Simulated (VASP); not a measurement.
# Be3S5 (P6/mmm) in VASP: further runs

Be3S5 is run at these levels: PBE; tasks: single point.

Program: VASP 6.6.1. These are calculated values, not measurements. Logs are shortened: lines on timing, memory, paths and dates and some standing lists are left out, and cuts for length are marked.

## (1) The cell of the first run

Symmetry: P6/mmm, No. 191, hexagonal system. The conventional cell has a = 4.420 Å, b = 4.420 Å, c = 7.510 Å, α = 90.00°, β = 90.00°, γ = 120.00°. Within 2.6 Å of Be (site symmetry -6m2) lie 2 S at 1.99 Å and 6 Be at 2.55 Å. Be (site symmetry 6/mmm) has 6 Be at 2.55 Å and 12 S at 3.23 Å within 3.4 Å. S (site symmetry 6/mmm) has 12 S at 3.10 Å and 2 Be at 3.76 Å within 4.1 Å. S (site symmetry 3m) has 1 Be at 1.99 Å and 3 S at 2.55 Å within 2.6 Å.

The cell was generated, and may not be a known phase.

## (2) Single point, PBE

INCAR reads:

```
SYSTEM = Be3S5
PREC     = Accurate       ! precision mode
ENCUT    = 600            ! plane-wave cutoff, eV
EDIFF    = 1E-6           ! SCF threshold, eV
ISMEAR   = 0              ! smearing method
SIGMA    = 0.2            ! smearing width, eV
LREAL    = .False.        ! projectors in reciprocal space
LASPH    = .True.         ! aspherical terms in the spheres
NELM     = 120            ! most SCF steps
ALGO     = Normal         ! electronic algorithm
ISIF     = 2              ! what is computed and relaxed
LWAVE    = .False.        ! write WAVECAR
LCHARG   = .False.        ! write CHGCAR
GGA      = PE             ! functional
NBANDS   = 28             ! bands
GGA_COMPAT= .False.
```

KPOINTS reads:

```
regular mesh
0
Gamma
  4 4 2
  0 0 0
```

POSCAR reads:

```
Be3S5
1.0
    4.4199263327      0.0000000000      0.0000000000
   -2.2099631663      3.8277684870      0.0000000000
    0.0000000000      0.0000000000      7.5102349954
Be S
3 5
Direct
    0.3333333333      0.6666666667      0.0000000000
    0.6666666667      0.3333333333      0.0000000000
    0.0000000000      0.0000000000      0.0000000000
    0.0000000000      0.0000000000      0.5000000000
    0.3333333333      0.6666666667      0.2645689084
    0.3333333333      0.6666666667      0.7354310916
    0.6666666667      0.3333333333      0.7354310916
    0.6666666667      0.3333333333      0.2645689084
```

Potentials or basis: VASP PAW PBE potentials, release 64 (Be, S).

Run with:

```
cat potpaw_PBE.64/Be/POTCAR potpaw_PBE.64/S/POTCAR > POTCAR
mpirun -np 1 vasp_std > vasp.out
```

OUTCAR:

```text
SYSTEM = Be3S5
   PREC = Accurate
   ENCUT = 600
   EDIFF = 1E-6
   ISMEAR = 0
   LREAL = .False.
   LASPH = .True.
   NELM = 120
   ISIF = 2
   GGA = PE

 ion  position               nearest neighbor table
   1  0.333  0.667  0.000-   5 1.99   6 1.99
   2  0.667  0.333  0.000-   7 1.99   8 1.99
   3  0.000  0.000  0.000-
   4  0.000  0.000  0.500-
   5  0.333  0.667  0.265-   1 1.99   8 2.55   8 2.55   8 2.55
   6  0.333  0.667  0.735-   1 1.99   7 2.55   7 2.55   7 2.55
   7  0.667  0.333  0.735-   2 1.99   6 2.55   6 2.55   6 2.55
   8  0.667  0.333  0.265-   2 1.99   5 2.55   5 2.55   5 2.55

  LATTYP: Found a hexagonal cell.
 ALAT       =     4.4199263327
 C/A-ratio  =     1.6991765089

  Lattice vectors:

 A1 = (   4.4199263327,   0.0000000000,   0.0000000000)
 A2 = (  -2.2099631663,   3.8277684870,   0.0000000000)
 A3 = (   0.0000000000,   0.0000000000,   7.5102349954)

Analysis of symmetry for initial positions (statically):
=====================================================================
 Subroutine PRICEL returns:
 Original cell was already a primitive cell.

 Routine SETGRP: Setting up the symmetry group for a
 hexagonal supercell.

 Subroutine GETGRP returns: Found 24 space group operations
 (whereof 24 operations were pure point group operations)
 out of a pool of 24 trial point group operations.

The static configuration has the point symmetry D_6h.

Analysis of symmetry for dynamics (positions and initial velocities):
=====================================================================
 Subroutine PRICEL returns:
 Original cell was already a primitive cell.

 Routine SETGRP: Setting up the symmetry group for a
 hexagonal supercell.

 Subroutine GETGRP returns: Found 24 space group operations
 (whereof 24 operations were pure point group operations)
 out of a pool of 24 trial point group operations.

The dynamic configuration has the point symmetry D_6h.

 Subroutine INISYM returns: Found 24 space group operations
 (whereof 24 operations are pure point group operations),
 and found     1 'primitive' translations

----------------------------------------------------------------------------------------

                                     Primitive cell

  volume of cell :     127.0616

  direct lattice vectors                    reciprocal lattice vectors
     4.419926333  0.000000000  0.000000000     0.226248115  0.130624410  0.000000000
    -2.209963166  3.827768487  0.000000000     0.000000000  0.261248820  0.000000000
     0.000000000  0.000000000  7.510234995     0.000000000  0.000000000  0.133151626

  length of vectors
     4.419926333  4.419926333  7.510234995     0.261248820  0.261248820  0.133151626

  position of ions in fractional coordinates (direct lattice)
     0.333333333  0.666666667  0.000000000
     0.666666667  0.333333333  0.000000000
     0.000000000  0.000000000  0.000000000
     0.000000000  0.000000000  0.500000000
     0.333333333  0.666666667  0.264568908
     0.333333333  0.666666667  0.735431092
     0.666666667  0.333333333  0.735431092
     0.666666667  0.333333333  0.264568908

  ion indices of the primitive-cell ions
   primitive index   ion index
                 1           1
                 2           2
                 3           3
                 4           4
                 5           5
                 6           6
                 7           7
                 8           8

----------------------------------------------------------------------------------------

 KPOINTS: regular mesh

Automatic generation of k-mesh.
 Grid dimensions read from file:
 generate k-points for:    4    4    2

 Generating k-lattice:

  Cartesian coordinates                     Fractional coordinates (reciprocal lattice)
     0.056562029  0.032656102  0.000000000     0.250000000 -0.000000000  0.000000000
     0.000000000  0.065312205  0.000000000     0.000000000  0.250000000  0.000000000
     0.000000000  0.000000000  0.066575813     0.000000000  0.000000000  0.500000000

  Length of vectors
     0.065312205  0.065312205  0.066575813

  Shift w.r.t. Gamma in fractional coordinates (k-lattice)
     0.000000000  0.000000000  0.000000000

 Subroutine IBZKPT returns following result:
 ===========================================

 Found      8 irreducible k-points:

 Following reciprocal coordinates:
            Coordinates               Weight
  0.000000  0.000000  0.000000      1.000000
  0.250000  0.000000  0.000000      6.000000
  0.500000  0.000000  0.000000      3.000000
  0.250000  0.250000  0.000000      6.000000
  0.000000  0.000000  0.500000      1.000000
  0.250000  0.000000  0.500000      6.000000
  0.500000  0.000000  0.500000      3.000000
  0.250000  0.250000  0.500000      6.000000
   k-points           NKPTS =      8   k-points in BZ     NKDIM =      8   number of bands    NBANDS=     28
   number of dos      NEDOS =    301   number of ions     NIONS =      8
   total plane-waves  NPLWV =  77760
   dimension x,y,z NGX =    36 NGY =   36 NGZ =   60
   dimension x,y,z NGXF=    72 NGYF=   72 NGZF=  120
   ions per type =               3   5
   NGX,Y,Z   is equivalent  to a cutoff of  13.54, 13.54, 13.28 a.u.
   NGXF,Y,Z  is equivalent  to a cutoff of  27.08, 27.08, 26.56 a.u.
 SYSTEM =  Be3S5
   PREC   = accura    normal or accurate (medium, high low for compatibility)
   ISTART =      0    job   : 0-new  1-cont  2-samecut
   ICHARG =      2    charge: 1-file 2-atom 10-const
   ISPIN  =      1    spin polarized calculation?
   LNONCOLLINEAR =      F non collinear calculations
   LSORBIT =      F    spin-orbit coupling
   LASPH  =      T    aspherical Exc in radial PAW
   ENCUT  =  600.0 eV  44.10 Ry    6.64 a.u.   8.83  8.83 15.00*2*pi/ulx,y,z
   NELM   =    120;   NELMIN=  2; NELMDL= -5     # of ELM steps
   EDIFF  = 0.1E-05   stopping-criterion for ELM
   LREAL  =      F    real-space projection
   EDIFFG = 0.1E-04   stopping-criterion for IOM
   NSW    =      0    number of steps for IOM
   IBRION =     -1    ionic relax: 0-MD 1-quasi-New 2-CG
   NFREE  =      0    steps in history (QN), initial steepest desc. (CG)
   ISIF   =      2    stress and relaxation
   ISYM   =      2    0-nonsym 1-usesym 2-fastsym
   POTIM  = 0.5000    time-step for ionic-motion
   TEBEG  =    0.0;   TEEND  =   0.0 temperature during run
   PSTRESS=    0.0 pullay stress
   NELECT =      36.0000    total number of electrons
   NUPDOWN=      -1.0000    fix difference up-down
   EMIN   =  10.00;   EMAX   =-10.00  energy-range for DOS
   EFERMI =   0.00;   METHOD = LEGACY
   ISMEAR =     0;   SIGMA  =   0.20  broadening in eV -4-tet -1-fermi 0-gaus
   EFERMI_NEDOS =   21; number of points for ismear=-14 and -15
   IALGO  =     38    algorithm
   IMIX   =      4    mixing-type and parameters
     AMIX     =   0.40;   BMIX     =  1.00
     AMIX_MAG =   1.60;   BMIX_MAG =  1.00
  volume/ion in A,a.u.               =      15.88       107.18
  Fermi-wavevector in a.u.,A,eV,Ry     =   1.075237  2.031904 15.730170  1.156135
  Thomas-Fermi vector in A             =   2.211088
   LORBIT       =      0    0 simple, 1 ext, 2 COOP (PROOUT), +10 PAW based schemes
   GGA     = PE    functional components
   LHFCALC =     F    Hartree Fock is set to
   AEXX    =    0.0000 exact exchange contribution
   IVDW    =     0    specifies the selected vdW correction
   LEPSILON=     F    determine dielectric tensor
   LRPA    =     F    only Hartree local field effects (RPA)
 non-spin polarized calculation
 Gauss-broadening in eV      SIGMA  =   0.20
  energy-cutoff  :      600.00
  volume of cell :      127.06
 maximum number of plane-waves:      4283
 NGX is ok and might be reduce to    36

 number of electron      35.9999995 magnetization

 Free energy of the ion-electron system (eV)
  ---------------------------------------------------
  ext. energy  EPLUGINS =         0.00000000
  ---------------------------------------------------
  free energy    TOTEN  =       -26.08130879 eV

  energy without entropy =      -25.98610278  energy(sigma->0) =      -26.03370579

 E-fermi :   5.1952     XC(G=0):  -9.9526

 val. band max:        5.1875968243   @ k =   0.2500   0.2500   0.5000
 cond. band min:       5.3079222393   @ k =   0.2500   0.2500   0.0000
 fundamental gap:      0.1203254150
 Fermi energy:         5.1951591139

 k-point     1 :       0.0000    0.0000    0.0000
  band No.  band energies     occupation
      1     -10.4351      2.00000
      2      -9.9791      2.00000
      3      -6.1508      2.00000
      4      -5.5791      2.00000
      5      -5.5070      2.00000
      6      -1.6477      2.00000
[... 20 lines left out ...]
     27       9.2641      0.00000
     28      13.5113      0.00000

 k-point     2 :       0.2500    0.0000    0.0000
  band No.  band energies     occupation
      1      -9.9977      2.00000
      2      -9.5845      2.00000
      3      -6.6482      2.00000
      4      -6.4466      2.00000
      5      -6.1072      2.00000
      6      -1.6286      2.00000
[... 20 lines left out ...]
     27      10.4315      0.00000
     28      12.4696      0.00000

 k-point     3 :       0.5000    0.0000    0.0000
  band No.  band energies     occupation
      1      -9.1483      2.00000
      2      -8.8655      2.00000
      3      -7.9844      2.00000
      4      -7.5952      2.00000
      5      -6.0908      2.00000
      6      -1.1782      2.00000
[... 120 lines left out ...]
      3      -7.9151      2.00000
      4      -7.6833      2.00000
      5      -6.0784      2.00000
      6      -0.8590      2.00000
[... 20 lines left out ...]
     27      12.2815      0.00000
     28      12.5683      0.00000

 k-point     8 :       0.2500    0.2500    0.5000
  band No.  band energies     occupation
      1      -9.1063      2.00000
      2      -9.0060      2.00000
      3      -7.7080      2.00000
      4      -7.6290      2.00000
      5      -6.2917      2.00000
      6      -1.6575      2.00000
[... 20 lines left out ...]
     27      12.0003      0.00000
     28      13.0822      0.00000

------------------------ aborting loop because EDIFF is reached ----------------------------------------

  FORCE on cell =-STRESS in cart. coord.  units (eV):
  Direction    XX          YY          ZZ          XY          YZ          ZX
  --------------------------------------------------------------------------------------
  -------------------------------------------------------------------------------------
  Total       -0.1227908     -0.1227908     -0.3264068     -0.0000000      0.0000000     -0.0000000
  in kB       -1.5483256     -1.5483256     -4.1158129     -0.0000000      0.0000000     -0.0000000
  external PRESSURE =      -2.4041547 kB  Pullay stress =       0.0000000 kB

 VOLUME and BASIS-vectors are now :
 -----------------------------------------------------------------------------
  energy-cutoff  :      600.00
  volume of cell :      127.06
      direct lattice vectors                 reciprocal lattice vectors
     4.419926333  0.000000000  0.000000000     0.226248115  0.130624410  0.000000000
    -2.209963166  3.827768487  0.000000000     0.000000000  0.261248820  0.000000000
     0.000000000  0.000000000  7.510234995     0.000000000  0.000000000  0.133151626

 POSITION                                       TOTAL-FORCE (eV/Angst)
 -----------------------------------------------------------------------------------
     -0.00000      2.55185      0.00000         0.000000      0.000000     -0.000000
      2.20996      1.27592      0.00000         0.000000      0.000000     -0.000000
      0.00000      0.00000      0.00000         0.000000      0.000000     -0.000000
      0.00000      0.00000      3.75512         0.000000      0.000000     -0.000000
     -0.00000      2.55185      1.98697        -0.000000      0.000000     -0.053550
     -0.00000      2.55185      5.52326        -0.000000     -0.000000      0.053550
      2.20996      1.27592      5.52326         0.000000      0.000000      0.053550
      2.20996      1.27592      1.98697         0.000000     -0.000000     -0.053550
 -----------------------------------------------------------------------------------
    total drift:                               -0.000000      0.000000     -0.000000

  FREE ENERGIE OF THE ION-ELECTRON SYSTEM (eV)
  ---------------------------------------------------
  free  energy   TOTEN  =       -26.0813087906 eV

  energy  without entropy=      -25.9861027830  energy(sigma->0) =      -26.03370579
```

It took 33 s on 1 thread of Intel Xeon 8481C, shared host; peak memory 0.26 GiB.

What came out:

| Item | Value |
| --- | --- |
| Free energy | -26.0813 eV |
| Pressure | -0.2 GPa |
| Largest force | 0.054 eV/Å |
| Band gap on the k mesh | zero (bands 18 and 19 overlap by 0.96 eV) |

Forces on the atoms (eV/Å):
```
Be   0.000  0.000  0.000
Be   0.000  0.000  0.000
Be   0.000  0.000  0.000
S    0.000  0.000  0.000
S    0.000  0.000 -0.054
S    0.000  0.000  0.054
S    0.000  0.000  0.054
S    0.000  0.000 -0.054
```

Levels at points of the mesh, in eV from the Fermi level:
| k point | band 14 | band 15 | band 16 | band 17 | band 18 | band 19 | band 20 | band 21 | band 22 | band 23 |
| --- | --- | --- | --- | --- | --- | --- | --- | --- | --- | --- |
| (0.00, 0.00, 0.00) | -2.30 | -1.64 | -0.91 | -0.77 | -0.77 | -0.63 | -0.21 | -0.21 | 1.37 | 1.37 |
| (0.50, 0.00, 0.00) | -1.72 | -1.45 | -0.62 | -0.18 | 0.33 | 0.37 | 0.45 | 1.17 | 1.61 | 1.87 |
| (0.00, 0.00, 0.50) | -2.31 | -1.71 | -1.71 | -1.69 | -1.65 | 0.82 | 1.07 | 1.07 | 1.63 | 1.63 |
| (0.50, 0.00, 0.50) | -0.92 | -0.79 | -0.49 | -0.27 | -0.16 | 0.26 | 0.51 | 1.29 | 1.46 | 1.84 |

Caveat: the k points lie up to 0.42 Å⁻¹ apart, too coarse for converged energies and pressures of a metal.

## (3) Single point, PBE

This run uses another cell than the first one, of 23.22 Å³/atom.

INCAR reads:

```
SYSTEM = Be3S5
  ALGO = Normal
  EDIFF = 1E-6
  ENCUT = 600
  GGA = PE
  GGA_COMPAT = .FALSE.
  ISIF = 2
  ISMEAR = 0
  LASPH = .TRUE.
  LCHARG = .TRUE.
  LELF = .TRUE.
  LREAL = .FALSE.
  LVHAR = .TRUE.
  LWAVE = .FALSE.
  NBANDS = 28
  NELM = 120
  PREC = Accurate
  SIGMA = 0.2
```

KPOINTS reads:

```
k-points
0
G
  3 3 3
  0 0 0
```

POSCAR reads:

```
Be3S5
1.0
    6.9784404864      0.0000000036      0.0000000000
   -3.4892202463      6.0435067383      0.0000000000
    0.0000000000      0.0000000000      4.4048188919
Be S
3 5
Direct
    0.3333333333      0.6666666667      0.0000000000
    0.6666666667      0.3333333333      0.0000000000
    0.0000000000      0.0000000000      0.5000000000
    0.5000000000      0.0000000000      0.0000000000
    0.0000000000      0.5000000000      0.0000000000
    0.5000000000      0.5000000000      0.0000000000
    0.3333333333      0.6666666667      0.5000000000
    0.6666666667      0.3333333333      0.5000000000
```

Potentials or basis: VASP PAW PBE potentials, release 64 (Be, S).

Run with:

```
cat potpaw_PBE.64/Be/POTCAR potpaw_PBE.64/S/POTCAR > POTCAR
mpirun -np 1 vasp_std > vasp.out
```

OUTCAR:

```text
SYSTEM = Be3S5
   EDIFF = 1E-6
   ENCUT = 600
   GGA = PE
   ISIF = 2
   ISMEAR = 0
   LASPH = .TRUE.
   LREAL = .FALSE.
   NELM = 120
   PREC = Accurate

 ion  position               nearest neighbor table
   1  0.333  0.667  0.000-   5 2.01   4 2.01   6 2.01   7 2.20   7 2.20
   2  0.667  0.333  0.000-   5 2.01   4 2.01   6 2.01   8 2.20   8 2.20
   3  0.000  0.000  0.500-
   4  0.500  0.000  0.000-   1 2.01   2 2.01
   5  0.000  0.500  0.000-   1 2.01   2 2.01
   6  0.500  0.500  0.000-   1 2.01   2 2.01
   7  0.333  0.667  0.500-   1 2.20   1 2.20
   8  0.667  0.333  0.500-   2 2.20   2 2.20

[... 377 lines left out ...]
  Total       -0.1898285     -0.1898285     -0.9268812     -0.0000000      0.0000000      0.0000000
  in kB       -1.6371801     -1.6371801     -7.9939092     -0.0000000      0.0000000      0.0000000
  external PRESSURE =      -3.7560898 kB  Pullay stress =       0.0000000 kB

 VOLUME and BASIS-vectors are now :
 -----------------------------------------------------------------------------
  energy-cutoff  :      600.00
  volume of cell :      185.77
      direct lattice vectors                 reciprocal lattice vectors
     6.978440486  0.000000004  0.000000000     0.143298492  0.082733423  0.000000000
    -3.489220246  6.043506738  0.000000000    -0.000000000  0.165466846  0.000000000
     0.000000000  0.000000000  4.404818892     0.000000000  0.000000000  0.227024090

 POSITION                                       TOTAL-FORCE (eV/Angst)
 -----------------------------------------------------------------------------------
     -0.00000      4.02900      0.00000         0.000000     -0.000000      0.000000
      3.48922      2.01450      0.00000        -0.000000      0.000000     -0.000000
      0.00000      0.00000      2.20241         0.000000     -0.000000     -0.000000
      3.48922      0.00000      0.00000         0.000000     -0.000000     -0.000000
     -1.74461      3.02175      0.00000         0.000000     -0.000000     -0.000000
      1.74461      3.02175      0.00000         0.000000     -0.000000     -0.000000
     -0.00000      4.02900      2.20241        -0.000000     -0.000000     -0.000000
      3.48922      2.01450      2.20241         0.000000      0.000000     -0.000000
 -----------------------------------------------------------------------------------
    total drift:                               -0.000000      0.000000      0.000000

  FREE ENERGIE OF THE ION-ELECTRON SYSTEM (eV)
  ---------------------------------------------------
  free  energy   TOTEN  =       -26.3438557147 eV

  energy  without entropy=      -26.1984149747  energy(sigma->0) =      -26.27113534
```

It took 46 s on 1 thread of Intel Xeon 8481C, shared host; peak memory 0.31 GiB.

What came out:

| Item | Value |
| --- | --- |
| Free energy | -26.3439 eV |
| Pressure | -0.4 GPa |
| Band gap on the k mesh | zero (bands 18 and 19 overlap by 0.12 eV) |

Levels at points of the mesh, in eV from the Fermi level:
```csv
k point,band 15,band 16,band 17,band 18,band 19,band 20,band 21,band 22
"(0.00, 0.00, 0.00)",-1.20,-1.20,-0.87,0.02,0.13,0.13,1.31,3.69
```

Caveat: the k points lie up to 0.48 Å⁻¹ apart; semilocal functionals underestimate gaps, and a narrow one can read as zero.

The gap in the log of VASP goes by the Fermi energy; the results here count the filled bands.